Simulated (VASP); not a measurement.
# AlGa14P16 (a cell with a defect) in VASP: single point with r2SCANh

Aim: the single point of AlGa14P16 (a cell with a defect) with r2SCANh.

Everything below comes from runs of VASP 6.6.1. Logs are shortened: lines on timing, memory, paths and dates and some standing lists are left out, and cuts for length are marked.

**1. The cell of the first run**

The cell holds a defect, 31 atoms: a = 9.442 Å, b = 9.442 Å, c = 9.442 Å, α = 109.47°, β = 109.47°, γ = 109.47°.

**2. Single point, r2SCANh**

Contents of POSCAR:

```
AlGa14P16
1.0
   -5.4516250000      5.4516250000     -5.4516250000
    5.4516250000      5.4516250000      5.4516250000
    5.4516250000     -5.4516250000     -5.4516250000
Al Ga P
1 14 16
Direct
    0.2534119400      0.4898631700      0.2537696100
   -0.0010052400      0.2345230200      0.7458972100
   -0.0006197000      0.4965918600      0.4991216300
   -0.0016970700      0.7429017300      0.2364252800
    0.2368877300     -0.0041715800      0.7450048300
    0.2518552900      0.2502877900      0.4915433300
    0.2363209200      0.7426756500     -0.0012619700
    0.4985073400     -0.0031171800      0.4987263700
    0.4911880200      0.2504957800      0.2519545500
    0.4989646800      0.4965728600     -0.0003171800
    0.5071750400      0.7576160700      0.7606857300
    0.7445048500     -0.0042645500      0.2371616300
    0.7460218500      0.2343854200     -0.0005984000
    0.7602422100      0.5037074200      0.7606920900
    0.7606258400      0.7575200200      0.5077373900
   -0.0007250700     -0.0037528200      0.7683793200
   -0.0021355700      0.2453715700      0.4964528600
    0.0006586400      0.4943611000      0.2484702000
   -0.0024367200      0.7652960500     -0.0023361500
    0.2476902600     -0.0038164300      0.4963019600
    0.2336561900      0.2331310800      0.2340030600
    0.2482309500      0.4941155800      0.0009349800
    0.2475063600      0.7469789900      0.7496389000
    0.4959401300     -0.0035974800      0.2479801700
    0.4964969600      0.2453684200     -0.0019010200
    0.5013203400      0.4982872100      0.7513179900
    0.5001248200      0.7477982100      0.5003284100
    0.7680057600     -0.0041692800     -0.0004882100
    0.7492631600      0.2440646800      0.7495448900
    0.7510334100      0.4981292600      0.5017260100
    0.7493323700      0.7470044300      0.2479924900
```

Contents of INCAR.step1:

```
PREC = Accurate
ENCUT = 440
EDIFF = 1E-5
ISMEAR = -1
SIGMA = 0.01
LREAL = Auto
LASPH = True
NELM = 120
ALGO = Normal
ISIF = 2
LWAVE = True
LCHARG = False
NBANDS = 154
GGA = PE
NELECT = 268.0
GGA_COMPAT = False
```

Contents of INCAR.step2:

```
PREC = Accurate
ENCUT = 440
EDIFF = 1E-6
ISMEAR = -1
SIGMA = 0.01
LREAL = Auto
LASPH = True
NELM = 120
ALGO = Normal
ISIF = 2
LWAVE = False
LCHARG = False
METAGGA = R2SCAN
LHFCALC = True
AEXX = 0.1
LMIXTAU = True
PRECFOCK = Fast
NBANDS = 154
ISTART = 1
NELECT = 268.0
GGA_COMPAT = False
```

Contents of KPOINTS:

```
Automatic mesh
0
Gamma
  1 1 1
```

Potentials or basis: VASP PAW PBE potentials, release 64 (Al, Ga_d, P).

The run is started by

```bash
cat potpaw_PBE.64/Al/POTCAR potpaw_PBE.64/Ga_d/POTCAR potpaw_PBE.64/P/POTCAR > POTCAR
cp INCAR.step1 INCAR
mpirun -np 1 vasp_gam > vasp.out
cp INCAR.step2 INCAR
mpirun -np 1 vasp_gam > vasp.out
```

OUTCAR:

```text
PREC = Accurate
   ENCUT = 440
   EDIFF = 1E-6
   ISMEAR = -1
   LREAL = Auto
   LASPH = True
   NELM = 120
   ISIF = 2
   METAGGA = R2SCAN
   LHFCALC = True
   AEXX = 0.1
   PRECFOCK = Fast
   ISTART = 1
   NELECT = 268.0

 ion  position               nearest neighbor table
   1  0.253  0.490  0.254-  21 2.31  27 2.37  18 2.39  22 2.39
   2  0.999  0.235  0.746-  16 2.33  17 2.39  29 2.40  22 2.41
   3  0.999  0.497  0.499-  23 2.36  30 2.36  17 2.36  18 2.36
   4  0.998  0.743  0.236-  19 2.33  18 2.39  20 2.40  31 2.40
   5  0.237  0.996  0.745-  16 2.33  20 2.39  23 2.40  25 2.40
   6  0.252  0.250  0.492-  21 2.33  26 2.39  17 2.40  20 2.40
   7  0.236  0.743  0.999-  19 2.33  22 2.39  24 2.40  23 2.40
   8  0.499  0.997  0.499-  29 2.36  24 2.36  20 2.36  27 2.36
   9  0.491  0.250  0.252-  21 2.33  30 2.39  25 2.40  24 2.40
  10  0.499  0.497  1.000-  31 2.36  26 2.36  25 2.36  22 2.36
  11  0.507  0.758  0.761-  28 2.33  23 2.39  26 2.40  27 2.41
  12  0.745  0.996  0.237-  28 2.33  24 2.39  31 2.40  17 2.40
  13  0.746  0.234  0.999-  28 2.33  25 2.39  29 2.40  18 2.41
  14  0.760  0.504  0.761-  19 2.33  29 2.38  26 2.40  30 2.40
  15  0.761  0.758  0.508-  16 2.33  31 2.39  30 2.40  27 2.41
  16  0.999  0.996  0.768-   5 2.33   2 2.33  15 2.33
  17  0.998  0.245  0.496-   3 2.36   2 2.39   6 2.40  12 2.40
  18  0.001  0.494  0.248-   3 2.36   1 2.39   4 2.39  13 2.41
  19  0.998  0.765  0.998-  14 2.33   7 2.33   4 2.33
  20  0.248  0.996  0.496-   8 2.36   5 2.39   4 2.40   6 2.40
  21  0.234  0.233  0.234-   1 2.31   6 2.33   9 2.33
  22  0.248  0.494  0.001-  10 2.36   1 2.39   7 2.39   2 2.41
  23  0.248  0.747  0.750-   3 2.36  11 2.39   5 2.40   7 2.40
  24  0.496  0.996  0.248-   8 2.36  12 2.39   7 2.40   9 2.40
  25  0.496  0.245  0.998-  10 2.36  13 2.39   9 2.40   5 2.40
  26  0.501  0.498  0.751-  10 2.36   6 2.39  14 2.40  11 2.40
  27  0.500  0.748  0.500-   8 2.36   1 2.37  11 2.41  15 2.41
  28  0.768  0.996  1.000-  12 2.33  13 2.33  11 2.33
  29  0.749  0.244  0.750-   8 2.36  14 2.38   2 2.40  13 2.40
  30  0.751  0.498  0.502-   3 2.36   9 2.39  14 2.40  15 2.40
  31  0.749  0.747  0.248-  10 2.36  15 2.39  12 2.40   4 2.40

  LATTYP: Found a body centered cubic cell.
 ALAT       =    10.9032500000

  Lattice vectors:

 A1 = (  -5.4516250000,   5.4516250000,  -5.4516250000)
 A2 = (   5.4516250000,   5.4516250000,   5.4516250000)
 A3 = (   5.4516250000,  -5.4516250000,  -5.4516250000)

Analysis of symmetry for initial positions (statically):
=====================================================================
 Subroutine PRICEL returns:
 Original cell was already a primitive cell.

 Routine SETGRP: Setting up the symmetry group for a
 body centered cubic supercell.

 Subroutine GETGRP returns: Found  1 space group operations
 (whereof  1 operations were pure point group operations)
 out of a pool of 48 trial point group operations.

The static configuration has the point symmetry C_1 .

Analysis of symmetry for dynamics (positions and initial velocities):
=====================================================================
 Subroutine PRICEL returns:
 Original cell was already a primitive cell.

 Routine SETGRP: Setting up the symmetry group for a
 body centered cubic supercell.

 Subroutine GETGRP returns: Found  1 space group operations
 (whereof  1 operations were pure point group operations)
 out of a pool of 48 trial point group operations.

The dynamic configuration has the point symmetry C_1 .

 Subroutine INISYM returns: Found  1 space group operations
 (whereof  1 operations are pure point group operations),
 and found     1 'primitive' translations

----------------------------------------------------------------------------------------

                                     Primitive cell

  volume of cell :     648.0939

  direct lattice vectors                    reciprocal lattice vectors
    -5.451625000  5.451625000 -5.451625000     0.000000000  0.091715773 -0.091715773
     5.451625000  5.451625000  5.451625000     0.091715773  0.091715773  0.000000000
     5.451625000 -5.451625000 -5.451625000     0.091715773  0.000000000 -0.091715773

  length of vectors
     9.442491484  9.442491484  9.442491484     0.129705690  0.129705690  0.129705690

  position of ions in fractional coordinates (direct lattice)
     0.253411940  0.489863170  0.253769610
     0.998994760  0.234523020  0.745897210
     0.999380300  0.496591860  0.499121630
     0.998302930  0.742901730  0.236425280
     0.236887730  0.995828420  0.745004830
     0.251855290  0.250287790  0.491543330
[... 23 lines left out ...]
     0.751033410  0.498129260  0.501726010
     0.749332370  0.747004430  0.247992490

  ion indices of the primitive-cell ions
   primitive index   ion index
                 1           1
                 2           2
                 3           3
                 4           4
                 5           5
                 6           6
[... 23 lines left out ...]
                30          30
                31          31

----------------------------------------------------------------------------------------

 KPOINTS: Automatic mesh

Automatic generation of k-mesh.
 Grid dimensions read from file:
 generate k-points for:    1    1    1

 Generating k-lattice:

  Cartesian coordinates                     Fractional coordinates (reciprocal lattice)
     0.000000000  0.091715773 -0.091715773     1.000000000  0.000000000  0.000000000
     0.091715773  0.091715773  0.000000000     0.000000000  1.000000000  0.000000000
     0.091715773  0.000000000 -0.091715773     0.000000000  0.000000000  1.000000000

  Length of vectors
     0.129705690  0.129705690  0.129705690

  Shift w.r.t. Gamma in fractional coordinates (k-lattice)
     0.000000000  0.000000000  0.000000000

 Subroutine IBZKPT returns following result:
 ===========================================

 Found      1 irreducible k-points:

 Following reciprocal coordinates:
            Coordinates               Weight
  0.000000  0.000000  0.000000      1.000000
   k-points           NKPTS =      1   k-points in BZ     NKDIM =      1   number of bands    NBANDS=    154
   number of dos      NEDOS =    301   number of ions     NIONS =     31
   total plane-waves  NPLWV = 343000
   dimension x,y,z NGX =    70 NGY =   70 NGZ =   70
   dimension x,y,z NGXF=   140 NGYF=  140 NGZF=  140
   ions per type =               1  14  16
   NGX,Y,Z   is equivalent  to a cutoff of  12.32, 12.32, 12.32 a.u.
   NGXF,Y,Z  is equivalent  to a cutoff of  24.65, 24.65, 24.65 a.u.
 SYSTEM =  unknown system
   PREC   = accura    normal or accurate (medium, high low for compatibility)
   ISTART =      1    job   : 0-new  1-cont  2-samecut
   ICHARG =      0    charge: 1-file 2-atom 10-const
   ISPIN  =      1    spin polarized calculation?
   LNONCOLLINEAR =      F non collinear calculations
   LSORBIT =      F    spin-orbit coupling
   LASPH  =      T    aspherical Exc in radial PAW
   ENCUT  =  440.0 eV  32.34 Ry    5.69 a.u.  16.15 16.15 16.15*2*pi/ulx,y,z
   NELM   =    120;   NELMIN=  2; NELMDL=  0     # of ELM steps
   EDIFF  = 0.1E-05   stopping-criterion for ELM
   LREAL  =      T    real-space projection
   EDIFFG = 0.1E-04   stopping-criterion for IOM
   NSW    =      0    number of steps for IOM
   IBRION =     -1    ionic relax: 0-MD 1-quasi-New 2-CG
   NFREE  =      0    steps in history (QN), initial steepest desc. (CG)
   ISIF   =      2    stress and relaxation
   ISYM   =      3    0-nonsym 1-usesym 2-fastsym
   POTIM  = 0.5000    time-step for ionic-motion
   TEBEG  =    0.0;   TEEND  =   0.0 temperature during run
   PSTRESS=    0.0 pullay stress
   NELECT =     268.0000    total number of electrons
   NUPDOWN=      -1.0000    fix difference up-down
   EMIN   =  10.00;   EMAX   =-10.00  energy-range for DOS
   EFERMI =   0.00;   METHOD = LEGACY
   ISMEAR =    -1;   SIGMA  =   0.01  broadening in eV -4-tet -1-fermi 0-gaus
   EFERMI_NEDOS =   21; number of points for ismear=-14 and -15
   IALGO  =     38    algorithm
   IMIX   =      1    mixing-type and parameters
     AMIX     =   0.40;   BMIX     =  1.00
     AMIX_MAG =   1.60;   BMIX_MAG =  1.00
  volume/ion in A,a.u.               =      20.91       141.08
  Fermi-wavevector in a.u.,A,eV,Ry     =   1.219665  2.304832 20.239782  1.487582
  Thomas-Fermi vector in A             =   2.354909
   LORBIT       =      0    0 simple, 1 ext, 2 COOP (PROOUT), +10 PAW based schemes
   METAGGA = R2SCAN    functional components
   LHFCALC =     T    Hartree Fock is set to
   PRECFOCK=fast      Normal, Fast or Accurate (Low or Medium for compatibility)
   ENCUT4O =  -1.0   cutoff for four orbital integrals eV
   NKREDX  =     1    reduce k-point grid by
   NKREDY  =     1    reduce k-point grid by
   NKREDZ  =     1    reduce k-point grid by
   AEXX    =    0.1000 exact exchange contribution
   HFSCREEN=    0.0000 screening length (either q_TF or 0.3 A-1)
   HFSCREENC=   0.0000 screening length for correlation (either q_TF or 0.3 A-1)
   ENCUTFOCK=  -1.0 apply spherical cutoff to Coloumb kernel
   IVDW    =     0    specifies the selected vdW correction
   LEPSILON=     F    determine dielectric tensor
   LRPA    =     F    only Hartree local field effects (RPA)
 non-spin polarized calculation
  energy-cutoff  :      440.00
  volume of cell :      648.09
 maximum number of plane-waves:      6786
 NGX is ok and might be reduce to    70
  NGX = 36; NGY = 36; NGZ = 36

 number of electron     267.9999982 magnetization

 Free energy of the ion-electron system (eV)
  ---------------------------------------------------
  ext. energy  EPLUGINS =         0.00000000
  ---------------------------------------------------
  free energy    TOTEN  =      -305.84747053 eV

  energy without entropy =     -305.84747053  energy(sigma->0) =     -305.84747053

 E-fermi :   4.6253     XC(G=0):  -9.4746

 val. band max:        4.3607518602   @ k =   0.0000   0.0000   0.0000
 cond. band min:       6.3405707229   @ k =   0.0000   0.0000   0.0000
 fundamental gap:      1.9798188626
 Fermi energy:         4.6252590022

 k-point     1 :       0.0000    0.0000    0.0000
  band No.  band energies     occupation
      1     -12.3013      2.00000
      2     -12.2988      2.00000
      3     -12.2980      2.00000
      4     -12.2933      2.00000
      5     -12.2892      2.00000
      6     -12.2890      2.00000
[... 138 lines left out ...]
    145       7.9734      0.00000
    146       8.0036      0.00000
 [bands above 146 left out]

------------------------ aborting loop because EDIFF is reached ----------------------------------------

  FORCE on cell =-STRESS in cart. coord.  units (eV):
  Direction    XX          YY          ZZ          XY          YZ          ZX
  --------------------------------------------------------------------------------------
  -------------------------------------------------------------------------------------
  Total       23.8021132     23.8101271     23.3149697      0.1184980     -0.0972863     -0.0935445
  in kB       58.8421028     58.8619143     57.6378170      0.2929434     -0.2405052     -0.2312549
  external PRESSURE =      58.4472780 kB  Pullay stress =       0.0000000 kB

 VOLUME and BASIS-vectors are now :
 -----------------------------------------------------------------------------
  energy-cutoff  :      440.00
  volume of cell :      648.09
      direct lattice vectors                 reciprocal lattice vectors
    -5.451625000  5.451625000 -5.451625000     0.000000000  0.091715773 -0.091715773
     5.451625000  5.451625000  5.451625000     0.091715773  0.091715773  0.000000000
     5.451625000 -5.451625000 -5.451625000     0.091715773  0.000000000 -0.091715773

 POSITION                                       TOTAL-FORCE (eV/Angst)
 -----------------------------------------------------------------------------------
      2.67250      2.66860     -0.09441        -0.048335     -0.044355      0.024945
     -0.10126      2.65832     -8.23397        -0.002830     -0.045510     -0.032043
     -0.01999      5.43446     -5.46204        -0.005830     -0.007106      0.005209
     -0.10345      8.20349     -2.68125         0.011168      0.026572      0.035478
      8.19895      2.65882      0.07597         0.051151     -0.031909      0.003867
      2.67116      0.05779     -2.68826        -0.054630      0.015052      0.053680
[... 23 lines left out ...]
      1.35648      4.07474     -4.11396        -0.019144      0.009888      0.010766
      1.33927      6.80551     -1.36465        -0.012195     -0.006931     -0.004358
 -----------------------------------------------------------------------------------
    total drift:                                0.007125     -0.011624      0.000309

  FREE ENERGIE OF THE ION-ELECTRON SYSTEM (eV)
  ---------------------------------------------------
  free  energy   TOTEN  =      -305.8474705284 eV

  energy  without entropy=     -305.8474705284  energy(sigma->0) =     -305.84747053
```

Wall time 20 min (1 thread of AMD EPYC 7R43 (Zen 3), shared host); peak memory 0.8 GiB.

Results:

* Free energy: -305.8475 eV
* Largest force: 0.377 eV/Å

Forces on the atoms (eV/Å):
```
Al  -0.048 -0.044  0.025
Ga  -0.003 -0.046 -0.032
Ga  -0.006 -0.007  0.005
Ga   0.011  0.027  0.035
Ga   0.051 -0.032  0.004
Ga  -0.055  0.015  0.054
Ga   0.026  0.015  0.042
Ga  -0.016 -0.021 -0.016
Ga   0.013 -0.057  0.047
Ga  -0.004 -0.007  0.005
Ga  -0.002  0.050 -0.039
Ga  -0.030  0.050  0.002
Ga  -0.045 -0.005 -0.027
Ga   0.045  0.050 -0.006
Ga   0.055 -0.001 -0.037
P   -0.223  0.219  0.202
P    0.017 -0.002 -0.024
P    0.051 -0.021  0.034
P   -0.215 -0.219 -0.219
P    0.012 -0.004 -0.007
P    0.159  0.162 -0.240
P   -0.021  0.052  0.034
P   -0.009 -0.009 -0.008
P   -0.009  0.011 -0.008
P    0.000  0.016 -0.021
P    0.007 -0.019  0.006
P    0.031  0.032 -0.029
P    0.221 -0.221  0.204
P    0.016  0.014  0.007
P   -0.019  0.010  0.011
P   -0.012 -0.007 -0.004
```

Levels at points of the mesh, in eV from the Fermi level:
| k point | band 130 | band 131 | band 132 | band 133 | band 134 | band 135 | band 136 | band 137 | band 138 | band 139 |
| --- | --- | --- | --- | --- | --- | --- | --- | --- | --- | --- |
| (0.00, 0.00, 0.00) | -1.26 | -1.23 | -0.28 | -0.28 | -0.26 | 1.72 | 1.73 | 1.75 | 1.81 | 1.94 |

Caveat: the k points lie up to 0.81 Å⁻¹ apart; the cell carries a net charge on a neutralising background, which shifts energy and pressure; the cell is charged against a uniform background, so pressure and absolute levels hang on convention; the PAW data sets were made with another functional, which shifts forces and pressure a little.
